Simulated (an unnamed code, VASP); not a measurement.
## CeMg2Si2: VASP beside the unnamed code

File INCAR:

```
SYSTEM = CeMg2Si2
PREC = Accurate ; ENCUT = 600
EDIFF = 1E-6 ; ISMEAR = -1
SIGMA = 0.05 ; LREAL = .False.
LASPH = .True. ; NELM = 200
ALGO = Normal ; ISIF = 2
LWAVE = .False. ; LCHARG = .False.
GGA = CA ; NBANDS = 20
GGA_COMPAT = .False. ; LMAXMIX = 6
```

KPOINTS

```
Automatic mesh
0
Gamma
  6 6 5
  0 0 0
```

The input POSCAR:

```
CeMg2Si2
1.0
    4.2500000000      0.0000000000      0.0000000000
    0.0000000000      4.2500000000      0.0000000000
    0.0000000000      0.0000000000      5.7650000000
Mg Si Ce
2 2 1
Direct
    0.0000000000      0.5000000000      0.5000000000
    0.5000000000      0.0000000000      0.5000000000
    0.5000000000      0.5000000000      0.2400000000
    0.5000000000      0.5000000000      0.7600000000
    0.0000000000      0.0000000000      0.0000000000
```

Input for the unnamed code:

```yaml
crystal:
  lattice:
    - [4.25, 0.0, 0.0]
    - [0.0, 4.25, 0.0]
    - [0.0, 0.0, 5.765]
  atoms:
    - { symbol: Mg, position: [0.0, 0.5, 0.5] }
    - { symbol: Mg, position: [0.5, 0.0, 0.5] }
    - { symbol: Si, position: [0.5, 0.5, 0.24] }
    - { symbol: Si, position: [0.5, 0.5, 0.76] }
    - { symbol: Ce, position: [0.0, 0.0, 0.0] }
hamiltonian:
  xc: lda
  pseudopotentials: { kind: paw }
basis:
  ecutwfc: 420
kpoints:
  mp_grid: { grid: [6, 6, 5] }
scf:
  occupations: { method: fermi_dirac, width: 0.05 }
  lower_state_search: "off"
output:
  forces: true
  stress: true
  write_density: true
  write_potential: true
  elf: true
  volumetric_format: npy
```

Alike in both runs: task single point; functional LDA; k mesh 6 × 6 × 5; occupations fermi-dirac, width 0.05 eV; no spin polarisation.

```csv
,VASP,unnamed code
version,VASP 6.6.1,unnamed code
potentials or method,"VASP PAW LDA potentials, release 64 (Mg, Si, Ce)","PAW, plane waves, scalar-relativistic"
plane-wave cutoff (eV),600,420
valence electrons in the cell,24,40
```

|  | VASP | unnamed code | unnamed code less VASP |
| --- | --- | --- | --- |
| pressure (GPa) | -3.2 | -3.1 | +0.11 |
| traceless stress, the component that is largest in VASP (GPa) | -1.51 | -1.36 | +0.142 |
| rms of the force components (eV/Å) | 0.839 | 0.838 | -0.0009 |

LDA's correlation is that of Perdew and Zunger in VASP and of Perdew and Wang (1992) in the unnamed code. Atom by atom the forces differ by 0.001 eV/Å (rms over components). VASP's potentials hold 24 valence electrons a cell and the unnamed code's 40, so a difference there can come from the potentials and not from the codes.

Spin-orbit coupling is off throughout.

Cost of the runs:

- unnamed code: 2.9 s of wall time on 2 threads of an Arm Neoverse V2, started by `dft run input.yaml --threads 2 --pin off --max-ram 5120MiB --backend cpu --events-out ev --progress --plain --runs-dir out`.

Each run was timed once on a shared host, so it is rough. A time includes anything else that the run computed. The unnamed code was a development build. These times show the scale of the cost.
